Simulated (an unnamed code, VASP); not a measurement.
# BaHPb: VASP beside the unnamed code

INCAR

```
SYSTEM = BaHPb
ALGO     = Normal         ! electronic algorithm
EDIFF    = 1E-6           ! SCF threshold, eV
EDIFFG   = -0.04          ! ionic threshold
ENCUT    = 600            ! plane-wave cutoff, eV
GGA      = PE             ! functional
IBRION   = 2              ! ionic algorithm
ISIF     = 3              ! what is computed and relaxed
ISMEAR   = 0              ! smearing method
LASPH    = .True.         ! aspherical terms in the spheres
LCHARG   = .False.        ! write CHGCAR
LREAL    = .False.        ! projectors in reciprocal space
LWAVE    = .False.        ! write WAVECAR
NELM     = 60             ! most SCF steps
NSW      = 90             ! ionic steps
PREC     = Accurate       ! precision mode
SIGMA    = 0.1            ! smearing width, eV
```

File KPOINTS:

```
k-points
0
Gamma
  4 4 4
  0 0 0
```

Contents of POSCAR:

```
BaHPb
1.0
    4.0912751200      0.0000000000      0.0000000000
    0.0000000000      4.0912751200      0.0000000000
    0.0000000000      0.0000000000      4.1671365500
Ba H Pb
1 1 1
Direct
    0.0000000000      0.0000000000      0.0000000000
    0.5000000000      0.5000000000      0.5000000000
    0.5000000000      0.5000000000      0.0000000000
```

Input for the unnamed code:

```yaml
crystal:
  lattice:
    - [4.09127512, 0.0, 0.0]
    - [0.0, 4.09127512, 0.0]
    - [0.0, 0.0, 4.16713655]
  atoms:
    - { symbol: Ba, position: [0.0, 0.0, 0.0] }
    - { symbol: H, position: [0.5, 0.5, 0.5] }
    - { symbol: Pb, position: [0.5, 0.5, 0.0] }
basis:
  ecutwfc: 420
kpoints:
  mp_grid: { grid: [4, 4, 4] }
hamiltonian:
  xc: pbe
scf:
  occupations: { method: gaussian, width: 0.1 }
  lower_state_search: "off"
output:
  forces: true
  stress: true
  eigenvalues: true
relax:
  adjacent_minimum: "off"
  f_tol: 0.04
  max_steps: 70
  cell: { stress_tol: 0.4 }
```

Change from the starting cell: species swapped into the DyCoC type (P4/mmm, No. 123).

Alike in both runs: task relaxation of cell and atoms; functional PBE; k mesh 4 × 4 × 4; occupations gaussian, width 0.1 eV; no spin polarisation.

```csv
,VASP,unnamed code
version,VASP 6.6.1,unnamed code
potentials or method,"VASP PAW PBE potentials, release 64 (Ba_sv, H, Pb_d), cutoff 600 eV","scalar-relativistic, plane waves, PAW"
valence electrons in the cell,25,25
```

VASP gave:

```
gap on the k mesh at the Fermi level, each at its own relaxed structure (eV) : none
relaxed volume (Å³/atom)                                                     : 37.61
relaxed length of the cell vector where the two differ most in proportion (Å)              : 4.514
```

**Question.** Estimate the unnamed code's values.

**Answer.** gap on the k mesh at the Fermi level, each at its own relaxed structure (eV): none; relaxed volume (Å³/atom): 37.88; relaxed length of the cell vector where the two differ most in proportion (Å): 4.534.

A gap of «none» marks a metal or a gap that the smearing closes.

The k mesh is coarse, so the values compare programs but aren't converged. Spin-orbit coupling is off throughout. Noted on VASP's run: the volume moved by over 15 %.

Cost of the runs:

|  | VASP | unnamed code |
| --- | --- | --- |
| wall time | not given | 14 s |
| run on | 1 core | 1 thread |
| processor | Intel Xeon 8259CL | Intel Xeon 6975P-C (Granite Rapids) |
| launch command | `mpirun -np 1 vasp_std > vasp.out` | `dft run input.yaml --threads 1 --pin off --max-ram 2048MiB --backend cpu --events-out ev --progress --plain --runs-dir out` |

Each run was timed once on a host shared with other jobs, which can slow it. The unnamed code's time covers its whole relaxation, of 11 steps. The unnamed code was a development build.
